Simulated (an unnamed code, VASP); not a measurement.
**Two plane-wave programs on CsI**

```
Cs I
1.0
     4.68087    0.00000    0.00000
     0.00000    4.68087    0.00000
     0.00000    0.00000    4.79504
Cs I
1 1
Direct
  0.00000 0.00000 0.00000
  0.50000 0.50000 0.50000
```

Change from the starting cell: strain +0.025 along x and y, +0.050 along z, atoms carried along.

Alike in both runs: task single point; functional r2SCAN; k mesh 6 × 6 × 6; occupations gaussian, width 0.05 eV; no spin polarisation.

|  | VASP | unnamed code |
| --- | --- | --- |
| version | VASP 6.6.1 | unnamed code |
| potentials or method | VASP PAW PBE potentials, release 64 (Cs_sv, I), cutoff 520 eV | scalar-relativistic, plane waves, PAW |
| valence electrons in the cell | 16 | 26 |

|  | VASP | unnamed code | unnamed code less VASP |
| --- | --- | --- | --- |
| gap on the k mesh at the Fermi level (eV) | 4.22 | 4.23 | +0.016 |
| least direct gap on the mesh (eV) | 4.31 | 4.33 | +0.014 |
| pressure (GPa) | -0.7 | -0.7 | -0.02 |
| traceless stress, the component that is largest in VASP (GPa) | -0.27 | -0.27 | 0.000 |

VASP's potentials were made for PBE, not for r2SCAN. VASP's potentials hold 16 valence electrons a cell and the unnamed code's 26, so a difference there can come from the potentials and not from the codes.

Spin-orbit coupling is off throughout.

Time and hardware:

- unnamed code: 12 s of wall time on 1 thread of an Arm Neoverse V2, started by `dft run input.yaml --threads 1 --pin off --max-ram 2560MiB --backend cpu --events-out ev --progress --plain --runs-dir out`.

Each time is that of a single run on a host shared with other jobs, which can slow it. A run may also have computed things that aren't shown. The unnamed code was a development build.
